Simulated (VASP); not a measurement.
# Cr (Im-3m) in VASP: single point with PBEsol

Aim: the single point of Cr with PBEsol.

Program: VASP 6.6.1. These are calculated values, not measurements. Logs are shortened: lines on timing, memory, paths and dates and some standing lists are left out, and cuts for length are marked.

**1. The cell of the first run**

Symmetry: Im-3m, No. 229, cubic system. Conventional cell: a = 2.800 Å, b = 2.800 Å, c = 2.800 Å, α = 90.00°, β = 90.00°, γ = 90.00°. Cr (site symmetry m-3m) has 14 Cr at 2.42 to 2.80 Å within 3.2 Å.

**2. Single point, PBEsol**

Contents of INCAR:

```
ALGO = Normal
EDIFF = 1E-6
ENCUT = 500
GGA = PS
GGA_COMPAT = F
ISIF = 2
ISMEAR = 0
LASPH = T
LCHARG = T
LELF = T
LREAL = F
LVHAR = T
LWAVE = F
NBANDS = 12
NELM = 120
PREC = Accurate
SIGMA = 0.1
```

Contents of KPOINTS:

```
k-points
0
Gamma
  8 8 8
```

Contents of POSCAR:

```
Cr
1.0
   -1.4000000000      1.4000000000      1.4000000000
    1.4000000000     -1.4000000000      1.4000000000
    1.4000000000      1.4000000000     -1.4000000000
Cr
1
Direct
    0.0000000000      0.0000000000      0.0000000000
```

Potentials or basis: VASP PAW PBE potentials, release 64 (Cr_pv).

Run with:

```console
> cat potpaw_PBE.64/Cr_pv/POTCAR > POTCAR
> mpirun -np 1 vasp_std > vasp.out
```

OUTCAR:

```text
EDIFF = 1E-6
   ENCUT = 500
   GGA = PS
   ISIF = 2
   ISMEAR = 0
   LASPH = T
   LREAL = F
   NELM = 120
   PREC = Accurate

 ion  position               nearest neighbor table
   1  0.000  0.000  0.000-

  LATTYP: Found a body centered cubic cell.
 ALAT       =     2.8000000000

  Lattice vectors:

 A1 = (  -1.4000000000,   1.4000000000,   1.4000000000)
 A2 = (   1.4000000000,  -1.4000000000,   1.4000000000)
 A3 = (   1.4000000000,   1.4000000000,  -1.4000000000)

Analysis of symmetry for initial positions (statically):
=====================================================================
 Subroutine PRICEL returns:
 Original cell was already a primitive cell.

 Routine SETGRP: Setting up the symmetry group for a
 body centered cubic supercell.

 Subroutine GETGRP returns: Found 48 space group operations
[... 9 lines left out ...]

 Routine SETGRP: Setting up the symmetry group for a
 body centered cubic supercell.

 Subroutine GETGRP returns: Found 48 space group operations
[... 11 lines left out ...]
                                     Primitive cell

  volume of cell :      10.9760

  direct lattice vectors                    reciprocal lattice vectors
    -1.400000000  1.400000000  1.400000000     0.000000000  0.357142857  0.357142857
     1.400000000 -1.400000000  1.400000000     0.357142857  0.000000000  0.357142857
     1.400000000  1.400000000 -1.400000000     0.357142857  0.357142857  0.000000000

  length of vectors
     2.424871131  2.424871131  2.424871131     0.505076272  0.505076272  0.505076272

  position of ions in fractional coordinates (direct lattice)
     0.000000000  0.000000000  0.000000000

  ion indices of the primitive-cell ions
   primitive index   ion index
                 1           1

----------------------------------------------------------------------------------------

 KPOINTS: k-points

Automatic generation of k-mesh.
 Grid dimensions read from file:
 generate k-points for:    8    8    8

 Generating k-lattice:

  Cartesian coordinates                     Fractional coordinates (reciprocal lattice)
     0.000000000  0.044642857  0.044642857     0.125000000  0.000000000  0.000000000
     0.044642857  0.000000000  0.044642857     0.000000000  0.125000000  0.000000000
     0.044642857  0.044642857  0.000000000     0.000000000  0.000000000  0.125000000

  Length of vectors
     0.063134534  0.063134534  0.063134534

  Shift w.r.t. Gamma in fractional coordinates (k-lattice)
     0.000000000  0.000000000  0.000000000

 Subroutine IBZKPT returns following result:
 ===========================================

 Found     29 irreducible k-points:

 Following reciprocal coordinates:
            Coordinates               Weight
  0.000000  0.000000  0.000000      1.000000
  0.125000  0.000000  0.000000     12.000000
  0.250000  0.000000  0.000000     12.000000
  0.375000  0.000000  0.000000     12.000000
  0.500000  0.000000  0.000000      6.000000
  0.125000  0.125000  0.000000     24.000000
[... 16 lines left out ...]
 -0.250000  0.250000  0.250000      6.000000
 -0.375000  0.375000  0.250000     24.000000
 [... further k-points ...]
   k-points           NKPTS =     29   k-points in BZ     NKDIM =     29   number of bands    NBANDS=     12
   number of dos      NEDOS =    301   number of ions     NIONS =      1
   total plane-waves  NPLWV =   5832
   dimension x,y,z NGX =    18 NGY =   18 NGZ =   18
   dimension x,y,z NGXF=    36 NGYF=   36 NGZF=   36
   ions per type =               1
   NGX,Y,Z   is equivalent  to a cutoff of  12.34, 12.34, 12.34 a.u.
   NGXF,Y,Z  is equivalent  to a cutoff of  24.68, 24.68, 24.68 a.u.
 SYSTEM =  unknown system
   PREC   = accura    normal or accurate (medium, high low for compatibility)
   ISTART =      0    job   : 0-new  1-cont  2-samecut
   ICHARG =      2    charge: 1-file 2-atom 10-const
   ISPIN  =      1    spin polarized calculation?
   LNONCOLLINEAR =      F non collinear calculations
   LSORBIT =      F    spin-orbit coupling
   LASPH  =      T    aspherical Exc in radial PAW
   ENCUT  =  500.0 eV  36.75 Ry    6.06 a.u.   4.42  4.42  4.42*2*pi/ulx,y,z
   NELM   =    120;   NELMIN=  2; NELMDL= -5     # of ELM steps
   EDIFF  = 0.1E-05   stopping-criterion for ELM
   LREAL  =      F    real-space projection
   EDIFFG = 0.1E-04   stopping-criterion for IOM
   NSW    =      0    number of steps for IOM
   IBRION =     -1    ionic relax: 0-MD 1-quasi-New 2-CG
   NFREE  =      0    steps in history (QN), initial steepest desc. (CG)
   ISIF   =      2    stress and relaxation
   ISYM   =      2    0-nonsym 1-usesym 2-fastsym
   POTIM  = 0.5000    time-step for ionic-motion
   TEBEG  =    0.0;   TEEND  =   0.0 temperature during run
   PSTRESS=    0.0 pullay stress
   NELECT =      12.0000    total number of electrons
   NUPDOWN=      -1.0000    fix difference up-down
   EMIN   =  10.00;   EMAX   =-10.00  energy-range for DOS
   EFERMI =   0.00;   METHOD = LEGACY
   ISMEAR =     0;   SIGMA  =   0.10  broadening in eV -4-tet -1-fermi 0-gaus
   EFERMI_NEDOS =   21; number of points for ismear=-14 and -15
   IALGO  =     38    algorithm
   IMIX   =      4    mixing-type and parameters
     AMIX     =   0.40;   BMIX     =  1.00
     AMIX_MAG =   1.60;   BMIX_MAG =  1.00
  volume/ion in A,a.u.               =      10.98        74.07
  Fermi-wavevector in a.u.,A,eV,Ry     =   1.686503  3.187029 38.698964  2.844294
  Thomas-Fermi vector in A             =   2.769157
   LORBIT       =      0    0 simple, 1 ext, 2 COOP (PROOUT), +10 PAW based schemes
   GGA     = PS    functional components
   LHFCALC =     F    Hartree Fock is set to
   AEXX    =    0.0000 exact exchange contribution
   IVDW    =     0    specifies the selected vdW correction
   LEPSILON=     F    determine dielectric tensor
   LRPA    =     F    only Hartree local field effects (RPA)
 non-spin polarized calculation
 Gauss-broadening in eV      SIGMA  =   0.10
  energy-cutoff  :      500.00
  volume of cell :       10.98
 maximum number of plane-waves:       321
 NGX is ok and might be reduce to    18
   NGX =  9   NGY =  9   NGZ =  9

 number of electron      12.0000013 magnetization

 Free energy of the ion-electron system (eV)
  ---------------------------------------------------
  ext. energy  EPLUGINS =         0.00000000
  ---------------------------------------------------
  free energy    TOTEN  =       -10.23569887 eV

  energy without entropy =      -10.23489893  energy(sigma->0) =      -10.23529890

 E-fermi :  11.3896     XC(G=0): -14.1406

 val. band max:       11.2744932715   @ k =   0.3750   0.0000   0.0000
 cond. band min:      11.5255260070   @ k =  -0.2500   0.2500   0.1250
 fundamental gap:      0.2510327355
 Fermi energy:        11.3895634428

 k-point     1 :       0.0000    0.0000    0.0000
  band No.  band energies     occupation
      1     -30.9778      2.00000
      2     -30.9778      2.00000
      3     -30.9778      2.00000
      4       3.5037      2.00000
      5      10.5635      2.00000
      6      10.5635      2.00000
      7      10.5635      2.00000
      8      12.7259      0.00000
      9      12.7259      0.00000
     10      18.6290      0.00000
     11      34.2551      0.00000
     12      34.2551      0.00000

 k-point     2 :       0.1250    0.0000    0.0000
  band No.  band energies     occupation
      1     -31.1442      2.00000
      2     -31.0281      2.00000
      3     -30.9789      2.00000
      4       4.2030      2.00000
      5      10.2908      2.00000
      6      10.4900      2.00000
      7      11.0537      2.00000
      8      12.4699      0.00000
      9      12.7488      0.00000
     10      18.6289      0.00000
     11      32.8400      0.00000
     12      33.9443      0.00000

 k-point     3 :       0.2500    0.0000    0.0000
  band No.  band energies     occupation
      1     -31.5352      2.00000
      2     -31.1486      2.00000
      3     -30.9820      2.00000
      4       5.8770      2.00000
      5       9.6776      2.00000
      6      10.2375      2.00000
      7      12.3513      0.00000
      8      12.3840      0.00000
      9      12.8465      0.00000
     10      18.6288      0.00000
     11      29.0347      0.00000
     12      32.0364      0.00000

 k-point     4 :       0.3750    0.0000    0.0000
  band No.  band energies     occupation
      1     -31.9121      2.00000
      2     -31.2674      2.00000
      3     -30.9852      2.00000
      4       6.8455      2.00000
      5       9.1175      2.00000
      6      11.2745      1.89633
      7      12.6776      0.00000
      8      13.0101      0.00000
      9      13.8775      0.00000
     10      18.6281      0.00000
     11      24.5138      0.00000
     12      29.8814      0.00000

 k-point     5 :       0.5000    0.0000    0.0000
  band No.  band energies     occupation
      1     -32.0642      2.00000
      2     -31.3161      2.00000
      3     -30.9865      2.00000
      4       6.8371      2.00000
      5       8.8986      2.00000
      6      12.7492      0.00000
      7      12.8117      0.00000
      8      13.0998      0.00000
      9      14.6107      0.00000
     10      18.6269      0.00000
     11      22.0937      0.00000
     12      29.0267      0.00000
[... 228 lines left out ...]
      1     -31.7543      2.00000
      2     -31.7543      2.00000
      3     -31.1817      2.00000
      4       8.7288      2.00000
      5       8.7288      2.00000
      6       9.3471      2.00000
      7      13.1779      0.00000
      8      13.1779      0.00000
      9      18.6270      0.00000
     10      20.9925      0.00000
     11      20.9925      0.00000
     12      23.4590      0.00000

 k-point    22 :       0.2500    0.2500    0.2500
  band No.  band energies     occupation
      1     -31.5168      2.00000
      2     -31.5168      2.00000
      3     -31.5168      2.00000
      4       9.0902      2.00000
      5       9.0902      2.00000
      6       9.0902      2.00000
      7      13.1666      0.00000
      8      13.1666      0.00000
      9      18.6267      0.00000
     10      22.3387      0.00000
     11      22.3387      0.00000
     12      22.3387      0.00000

 k-point    23 :      -0.2500    0.2500    0.2500
  band No.  band energies     occupation
      1     -31.5582      2.00000
      2     -31.3361      2.00000
      3     -31.3361      2.00000
      4       7.4852      2.00000
      5       9.5417      2.00000
      6      11.1096      1.99992
      7      11.1096      1.99992
      8      12.2694      0.00000
      9      14.2729      0.00000
     10      18.6289      0.00000
     11      30.2123      0.00000
     12      30.8499      0.00000

 k-point    24 :      -0.3750    0.3750    0.2500
  band No.  band energies     occupation
      1     -31.7794      2.00000
      2     -31.4660      2.00000
      3     -31.3700      2.00000
      4       7.9696      2.00000
      5       8.5968      2.00000
      6      11.1217      1.99985
      7      11.7857      0.00000
      8      13.5807      0.00000
      9      16.1582      0.00000
     10      18.6290      0.00000
     11      25.6551      0.00000
     12      28.3492      0.00000

 [... further k-points ...]
[... 5 lines left out ...]
  --------------------------------------------------------------------------------------
  -------------------------------------------------------------------------------------
  Total        0.3210065      0.3210065      0.3210065     -0.0000000      0.0000000     -0.0000000
  in kB       46.8576234     46.8576234     46.8576234     -0.0000000      0.0000000     -0.0000000
  external PRESSURE =      46.8576234 kB  Pullay stress =       0.0000000 kB

 VOLUME and BASIS-vectors are now :
 -----------------------------------------------------------------------------
  energy-cutoff  :      500.00
  volume of cell :       10.98
      direct lattice vectors                 reciprocal lattice vectors
    -1.400000000  1.400000000  1.400000000     0.000000000  0.357142857  0.357142857
     1.400000000 -1.400000000  1.400000000     0.357142857  0.000000000  0.357142857
     1.400000000  1.400000000 -1.400000000     0.357142857  0.357142857  0.000000000

 POSITION                                       TOTAL-FORCE (eV/Angst)
 -----------------------------------------------------------------------------------
      0.00000      0.00000      0.00000        -0.000000      0.000000     -0.000000
 -----------------------------------------------------------------------------------
    total drift:                                0.000000      0.000000      0.000000

  FREE ENERGIE OF THE ION-ELECTRON SYSTEM (eV)
  ---------------------------------------------------
  free  energy   TOTEN  =       -10.2356988662 eV

  energy  without entropy=      -10.2348989348  energy(sigma->0) =      -10.23529890
```

It took 2.8 s on 1 thread of Intel Xeon 6975P-C (Granite Rapids), shared host; peak memory 0.11 GiB.

What came out:

```
Free energy            : -10.2357 eV
Pressure               : 4.7 GPa
Band gap on the k mesh : zero (band 6 reaches 14.18 eV, above the bottom of band 7 at 10.56 eV)
```

Levels at points of the mesh, in eV from the Fermi level:
```
           k point  band 2  band 3  band 4  band 5  band 6  band 7  band 8  band 9  band 10  band 11
(0.00, 0.00, 0.00)  -42.37  -42.37   -7.89   -0.83   -0.83   -0.83    1.34    1.34     7.24    22.87
(0.50, 0.00, 0.00)  -42.71  -42.38   -4.55   -2.49    1.36    1.42    1.71    3.22     7.24    10.70
(0.50, 0.50, 0.50)  -43.11  -43.11   -4.51   -4.51    2.80    2.80    2.80    7.24    11.22    11.22
```

Caveat: the k points lie up to 0.40 Å⁻¹ apart; the PAW data sets were made with another functional, which shifts forces and pressure a little; the run has no spin polarisation. Spin polarisation is off, so any magnetic state and its effect on volume and gap are missing.
